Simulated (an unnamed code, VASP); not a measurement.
# One calculation of SnO2, two programs

INCAR

```
ALGO = Normal ; EDIFF = 1E-7
ENCUT = 520 ; GGA = PE
ISIF = 2 ; ISMEAR = 0
LASPH = T ; LCHARG = F
LREAL = F ; LWAVE = F
NBANDS = 35 ; NELM = 100
PREC = Accurate ; SIGMA = 0.05
```

File KPOINTS:

```
k-points
0
Gamma
  6 6 8
```

File POSCAR:

```
SnO2
1.0
    4.8277932898      0.0000000000      0.0000000000
    0.0000000000      4.8278069739      0.0000000000
    0.0000000000      0.0000000000      3.2379014683
Sn O
2 4
Direct
    0.5000000000      0.5000000000      0.5000000000
    0.0000000000      0.0000000000      0.0000000000
    0.2819646748      0.3312350192      0.0000000000
    0.7819646748      0.1687649808      0.5000000000
    0.2180353252      0.8312350192      0.5000000000
    0.7180353252      0.6687649808      0.0000000000
```

Input for the unnamed code:

```yaml
crystal:
  lattice:
    - [4.8277932898, 0.0, 0.0]
    - [0.0, 4.8278069739, 0.0]
    - [0.0, 0.0, 3.2379014683]
  atoms:
    - { symbol: Sn, position: [0.5, 0.5, 0.5] }
    - { symbol: Sn, position: [0.0, 0.0, 0.0] }
    - { symbol: O, position: [0.2819646748, 0.3312350192, 0.0] }
    - { symbol: O, position: [0.7819646748, 0.1687649808, 0.5] }
    - { symbol: O, position: [0.2180353252, 0.8312350192, 0.5] }
    - { symbol: O, position: [0.7180353252, 0.6687649808, 0.0] }
basis:
  ecutwfc: 520.0
kpoints:
  mp_grid: { grid: [6, 6, 8] }
hamiltonian:
  xc: pbe
  pseudopotentials: { kind: paw, paw: { folder: soft_1 } }
scf:
  occupations: { method: gaussian, width: 0.05 }
output:
  forces: true
  stress: true
  eigenvalues: true
```

Change from the starting cell: mode 4 frozen in at -0.168 Å and mode 7 at +0.000 Å (largest displacements).

Alike in both runs: task single point; functional PBE; k mesh 6 × 6 × 8; occupations gaussian, width 0.05 eV; no spin polarisation.

```csv
,VASP,unnamed code
version,VASP 6.6.1,unnamed code
potentials or method,"VASP PAW PBE potentials, release 64 (Sn_d, O)","scalar-relativistic, plane waves, PAW"
plane-wave cutoff (eV),520,520
valence electrons in the cell,52,52
```

```csv
,VASP,unnamed code,unnamed code less VASP
gap on the k mesh at the Fermi level (eV),0.90,0.92,+0.013
least direct gap on the mesh (eV),0.95,0.96,+0.013
pressure (GPa),-0.5,-1.1,-0.59
"traceless stress, the component that is largest in VASP (GPa)",-0.97,-0.88,+0.085
rms of the force components (eV/Å),0.074,0.080,+0.0059
```

Atom by atom the forces differ by 0.010 eV/Å (rms over components).

How long it took:

- unnamed code: 15 s of wall time on 2 threads of an Arm Neoverse N1, started by `dft run input.yaml --threads 2 --pin off --max-ram 4096MiB --backend cpu --events-out ev --progress --plain --runs-dir out`.

Each run was timed once on a shared host, so it is rough. A time includes anything else that the run computed. The unnamed code was a development build. These times show the scale of the cost.
